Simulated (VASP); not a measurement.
Input of a VASP 6.6.1 run:

The input INCAR:

```
PREC = Accurate
ENCUT = 500
EDIFF = 1E-6
ISMEAR = 0
SIGMA = 0.01
LREAL = False
LASPH = True
NELM = 120
ALGO = Normal
ISIF = 2
LWAVE = False
LCHARG = True
GGA = CA
LELF = True
LVHAR = True
NBANDS = 17
GGA_COMPAT = False
```

KPOINTS

```
Automatic mesh
0
Gamma
  2 2 2
```

POSCAR

```
TlBr
1.0
    3.9461933087      0.0000000000      0.0000000000
    0.0000000000      3.9461933087      0.0000000000
    0.0000000000      0.0000000000      3.9461933087
Tl Br
1 1
Direct
    0.0000000000      0.0000000000      0.0000000000
    0.5000000000      0.5000000000      0.5000000000
```

Potentials or basis: VASP PAW LDA potentials, release 64 (Tl_d, Br).

Launch:

```console
$ cat potpaw_LDA.64/Tl_d/POTCAR potpaw_LDA.64/Br/POTCAR > POTCAR
$ mpirun -np 1 vasp_std > vasp.out
```

**Question.** What does it give for the band gap on the k mesh?

**Answer.** 1.40 eV.

**Question.** Predict the pressure.

**Answer.** 1.7 GPa.

Caveat: the k points lie up to 0.80 Å⁻¹ apart; spin-orbit coupling is left out, which moves the levels of the heavy elements. A k mesh can miss the band edges.

The LDA single point behind this (2 atoms in its input) took 10 s on one MPI rank of Intel Xeon 8259CL. The host was shared, so the time is rough.
